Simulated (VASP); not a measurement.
Na5CuTe4:

```
Na Cu Te
1.0
     0.00000    5.18016    5.18016
     5.18016    0.00000    5.18016
     5.18016    5.18016    0.00000
Na Cu Te
5 1 4
Cartesian
  9.1200 9.1200 9.1200
  6.4205 6.4205 9.1200
  6.4205 9.1200 6.4205
  9.1200 6.4205 6.4205
  0.0000 0.0000 0.0000
  2.5901 2.5901 2.5901
  3.8835 3.8835 3.8835
  6.4768 6.4768 3.8835
  6.4768 3.8835 6.4768
  3.8835 6.4768 6.4768
```

The cell was generated, and may not be a known phase.

- Program: VASP 6.6.1
- Task: relaxation of cell and atoms
- Functional: PBE
- Potentials or basis: VASP PAW PBE potentials, release 64 (Na_pv, Cu, Te)
- Cutoff: 600 eV
- k mesh: 4 × 4 × 4
- Occupations: gaussian, width 0.1 eV
- Spin: no spin polarisation

At the start: pressure 9.5 GPa; volume 27.80 Å³/atom.

Task: Where does the relaxation end?

Result: Over 13 steps the energy falls by 395.4 meV/atom and the volume is 32.11 Å³/atom (+15.5 %); space group F-43m (No. 216, to 0.1 Å) before and after.

Step by step:
```tsv
step	energy change (eV)	largest force (eV/Å)	pressure (GPa)	volume (Å³)
1	0.0000	3.5511	9.52	278.01
2	-2.9421	1.1119	-0.98	349.90
3	-2.9469	1.1751	-0.32	344.82
4	-2.9467	1.1470	-0.76	347.05
5	-3.2316	0.9590	-0.75	343.14
6	-3.8026	0.4503	-0.42	331.58
7	-3.2891	1.2098	2.07	309.25
8	-3.9144	0.2087	-0.07	326.04
9	-3.9291	0.3108	0.21	323.24
10	-3.9292	0.2930	0.13	323.71
11	-3.9497	0.0584	-0.22	325.40
12	-3.9501	0.0275	-0.25	325.65
13	-3.9544	0.0179	0.00	321.11
```

Final structure:
```yaml
crystal:
  lattice:
    - [0.00000, 5.43513, 5.43513]
    - [5.43513, 0.00000, 5.43513]
    - [5.43513, 5.43513, 0.00000]
  atoms:
    - { symbol: Na, position: [0.85349, 0.85349, 0.85349] }
    - { symbol: Na, position: [0.85349, 0.85349, 0.43953] }
    - { symbol: Na, position: [0.85349, 0.43953, 0.85349] }
    - { symbol: Na, position: [0.43953, 0.85349, 0.85349] }
    - { symbol: Na, position: [0.00000, 0.00000, 0.00000] }
    - { symbol: Cu, position: [0.25000, 0.25000, 0.25000] }
    - { symbol: Te, position: [0.38383, 0.38383, 0.38383] }
    - { symbol: Te, position: [0.38383, 0.38383, 0.84852] }
    - { symbol: Te, position: [0.38383, 0.84852, 0.38383] }
    - { symbol: Te, position: [0.84852, 0.38383, 0.38383] }
```

Caveat: the volume moved by over 15 % at a fixed basis, so the end points are rough.

Timing: the PBE cell relaxation behind this (10 atoms in its input) took 19 min of wall time on one MPI rank of Intel Xeon 6975P-C (Granite Rapids). Command: `mpirun -np 1 vasp_std > vasp.out`. The host was shared, so the time is rough.
